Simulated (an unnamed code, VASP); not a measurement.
Two plane-wave programs on Mg5SiN2

```xyz
8
Lattice="3.8863 0.0000 0.0000 -1.9432 3.3657 0.0000 0.0000 0.0000 9.9408" Properties=species:S:1:pos:R:3 pbc="T T T"
Mg    0.0000    2.2438    5.3334
Mg    0.0000    2.2438    1.2562
Mg    1.9432    1.1219    8.8222
Mg    0.0000    0.0000    3.1762
Mg    0.0000    0.0000    7.1156
Si    0.0000    0.0000    0.0122
N     0.0000    2.2438    3.3248
N     1.9432    1.1219    6.5475
```

Change from the starting cell: built by hand: vacancy-ordered antifluorite, (111) Si-N-N layers (P3m1, No. 156).

Alike in both runs: functional PBE; k mesh 4 × 4 × 2; occupations gaussian, width 0.15 eV; no spin polarisation.

The unnamed code relaxed the structure, and its values are those at the end. VASP's run is a single point on that final structure, the one shown.

|  | VASP | unnamed code |
| --- | --- | --- |
| version | VASP 6.6.1 | unnamed code |
| potentials or method | VASP PAW PBE potentials, release 64 (Mg, Si, N) | scalar-relativistic, plane waves, PAW |
| plane-wave cutoff (eV) | 520 | 420 |
| valence electrons in the cell | 24 | 64 |

|  | VASP | unnamed code | unnamed code less VASP |
| --- | --- | --- | --- |
| gap on the k mesh at the Fermi level (eV) | none | none | - |
| pressure (GPa) | 0.1 | 0.3 | +0.18 |
| rms of the force components (eV/Å) | 0.017 | 0.013 | -0.0038 |

A gap of «none» marks a metal or a gap that the smearing closes. The functional is the same, so the differences come from potentials, cutoffs and numerics. VASP's potentials hold 24 valence electrons a cell and the unnamed code's 64, so a difference there can come from the potentials and not from the codes.

The k mesh is coarse, so the values compare programs but aren't converged.

Cost of the runs:

|  | unnamed code | VASP |
| --- | --- | --- |
| wall time | 21 s | not given |
| run on | 1 thread | 1 core |
| processor | Intel Xeon Platinum 8259CL (Skylake/Cascade Lake) | Intel Xeon 8259CL |
| launch command | `dft run input.yaml --threads 1 --pin off --max-ram 2560MiB --backend cpu --events-out ev --progress --plain --runs-dir out` | `mpirun -np 1 vasp_std > vasp.out` |

Each run was timed once on a host shared with other jobs, which can slow it. The unnamed code's time covers its whole relaxation, of 7 steps. The unnamed code was a development build. These times show the scale of the cost.
